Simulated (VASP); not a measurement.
**Sc12F (a cell with a defect): relaxation of the atoms with LDA**

Sc12F (a cell with a defect):

```
Sc F
1.0
     6.62000    0.00000    0.00000
    -4.96500    8.59963    0.00000
     0.00000    0.00000    5.27614
Sc F
12 1
Direct
  0.00000 0.00000 0.00000
  0.16667 0.22222 0.50000
  0.00000 0.33333 0.00000
  0.16667 0.55556 0.50000
  0.00000 0.66667 0.00000
  0.16667 0.88889 0.50000
  0.50000 0.00000 0.00000
  0.66667 0.22222 0.50000
  0.50000 0.33333 0.00000
  0.66667 0.55556 0.50000
  0.50000 0.66667 0.00000
  0.66667 0.88889 0.50000
  0.34475 0.78435 0.74280
```

* Program: VASP 6.6.1
* Task: relaxation of the atoms
* Functional: LDA
* Potentials or basis: VASP PAW LDA potentials, release 64 (Sc_sv, F)
* Cutoff: 520 eV
* k mesh: 2 × 1 × 2
* Occupations: fermi-dirac, width 0.1 eV
* Spin: no spin polarisation
* Dipole correction: no
* Further INCAR settings: ALGO = Normal; EDIFF = 1e-06; IBRION = 2; EDIFFG = -0.08; NSW = 45

```yaml
Energy_gained_by_relaxing: 2.0 meV/atom
Ionic_steps: 3
Pressure_after_relaxing: -5.0 GPa
Largest_force_after_relaxing: 0.079 eV/Å
Band_gap_on_the_k_mesh: zero (an odd number of electrons rules out a gap without spin polarisation)
```

Forces on the atoms (eV/Å):
```
Sc  -0.014  0.027  0.004
Sc   0.022 -0.016 -0.021
Sc  -0.034 -0.033 -0.003
Sc   0.054  0.006 -0.013
Sc   0.003  0.053 -0.018
Sc   0.070 -0.001  0.010
Sc  -0.029  0.004 -0.029
Sc   0.032  0.026  0.014
Sc  -0.007  0.040  0.003
Sc  -0.002 -0.020 -0.013
Sc  -0.048  0.016 -0.024
Sc  -0.016 -0.057  0.052
F   -0.029 -0.045  0.037
```

Stress tensor (GPa, compression positive):
```
-4.79 -0.30  0.08
-0.30 -4.17  0.05
 0.08  0.05 -6.03
```

Step by step:
```
step  energy change (eV)  largest force (eV/Å)  pressure (GPa)
   1              0.0000                0.2582           -4.89
   2             -0.0115                0.1961           -4.93
   3             -0.0254                0.0789           -5.00
```

Final structure:
```
Sc F
1.0
     6.62000    0.00000    0.00000
    -4.96500    8.59963    0.00000
     0.00000    0.00000    5.27614
Sc F
12 1
Cartesian
  -0.0011 0.0050 0.0007
  -0.0010 1.9029 2.6280
  4.9570 2.8659 0.0053
  -1.6408 4.7446 2.6285
  3.2852 5.7356 5.2707
  -3.3172 7.6563 2.6336
  3.2972 0.0389 0.0155
  3.3194 1.9223 2.6268
  1.6549 2.8762 0.0105
  1.6690 4.7791 2.6349
  0.0104 5.7224 0.0022
  0.0314 7.6475 2.6260
  -1.6362 6.7131 3.9409
```

Levels at points of the mesh, in eV from the Fermi level:
| k point | band 67 | band 68 | band 69 | band 70 | band 71 | band 72 |
| --- | --- | --- | --- | --- | --- | --- |
| (0.00, 0.00, 0.00) | -0.57 | -0.54 | -0.46 | -0.38 | -0.33 | -0.09 |
| (0.50, 0.00, 0.00) | -0.52 | -0.47 | -0.44 | -0.37 | -0.29 | -0.01 |
| (0.00, 0.00, 0.50) | -0.02 | 0.03 | 0.06 | 0.08 | 0.11 | 0.14 |
| (0.50, 0.00, 0.50) | 0.05 | 0.08 | 0.16 | 0.16 | 0.19 | 0.23 |

Run time: 7.3 min on 1 thread of Intel(R) Xeon(R) Processor (Emerald Rapids), with other jobs on the host, peak memory 0.34 GiB.

Caveat: the k points lie up to 0.66 Å⁻¹ apart, too coarse for converged energies and pressures of a metal; the relaxation stopped at a loose force limit of 0.08 eV/Å, so its end isn't a converged minimum.
